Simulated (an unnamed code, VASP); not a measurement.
## One calculation of Sc2BP3, two programs

The input INCAR:

```
ALGO = Normal ; EDIFF = 1E-6
EDIFFG = -0.01 ; ENCUT = 600
GGA = PE ; IBRION = 2
ISIF = 3 ; ISMEAR = 0
LASPH = T ; LCHARG = F
LREAL = F ; LWAVE = F
NELM = 80 ; NSW = 100
PREC = Accurate ; SIGMA = 0.1
```

Contents of KPOINTS:

```
k-points
0
Gamma
  12 12 8
```

File POSCAR:

```
Sc2BP3
1.0
    5.0258896737      0.0000000000      0.0000000000
   -2.5129448369      4.3525481341      0.0000000000
    0.0000000000      0.0000000000      4.5027065267
Sc B P
2 1 3
Direct
    0.6666666667      0.3333333333      0.0000000000
    0.3333333333      0.6666666667      0.0000000000
    0.0000000000      0.0000000000      0.0000000000
    0.0000000000      0.5000000000      0.5000000000
    0.5000000000      0.5000000000      0.5000000000
    0.5000000000      0.0000000000      0.5000000000
```

Input for the unnamed code:

```yaml
crystal:
  lattice:
    - [5.0258896737, 0.0, 0.0]
    - [-2.5129448369, 4.3525481341, 0.0]
    - [0.0, 0.0, 4.5027065267]
  atoms:
    - { symbol: Sc, position: [0.6666666667, 0.3333333333, 0.0] }
    - { symbol: Sc, position: [0.3333333333, 0.6666666667, 0.0] }
    - { symbol: B, position: [0.0, 0.0, 0.0] }
    - { symbol: P, position: [0.0, 0.5, 0.5] }
    - { symbol: P, position: [0.5, 0.5, 0.5] }
    - { symbol: P, position: [0.5, 0.0, 0.5] }
basis:
  ecutwfc: 420
kpoints:
  mp_grid: { grid: [12, 12, 8] }
hamiltonian:
  xc: pbe
scf:
  occupations: { method: gaussian, width: 0.1 }
output:
  forces: true
  stress: true
  eigenvalues: true
  write_density: true
  write_potential: true
  elf: true
  volumetric_format: npy
relax:
  adjacent_minimum: "off"
  f_tol: 0.01
  max_steps: 80
  cell: { stress_tol: 0.05 }
```

Change from the starting cell: species swapped into the LaMn2Ni3 type (P6/mmm, No. 191).

Alike in both runs: task relaxation of cell and atoms; functional PBE; k mesh 12 × 12 × 8; occupations gaussian, width 0.1 eV; no spin polarisation.

```csv
,VASP,unnamed code
version,VASP 6.6.1,unnamed code
potentials or method,"VASP PAW PBE potentials, release 64 (Sc_sv, B, P)","scalar-relativistic, plane waves, PAW"
plane-wave cutoff (eV),600,420
valence electrons in the cell,40,40
```

```tsv
	VASP	unnamed code	unnamed code less VASP
gap on the k mesh at the Fermi level, each at its own relaxed structure (eV)	none	none	-
relaxed volume (Å³/atom)	16.34	16.32	-0.015
relaxed length of the cell vector where the two differ most in proportion (Å)	4.554	4.544	-0.0097
```

A gap of «none» marks a metal or a gap that the smearing closes.

Cost of the runs:

|  | unnamed code | VASP |
| --- | --- | --- |
| wall time | 46 s | not given |
| run on | 1 thread | 1 core |
| processor | Intel Xeon 6975P-C (Granite Rapids) | Intel Xeon 6975P-C (Granite Rapids) |
| launch command | `dft run input.yaml --threads 1 --pin off --max-ram 2560MiB --backend cpu --events-out ev --progress --plain --runs-dir out` | `mpirun -np 1 vasp_std > vasp.out` |

Each run was timed once on a host shared with other jobs, which can slow it. The unnamed code's time covers its whole relaxation, of 6 steps. The unnamed code was a development build.
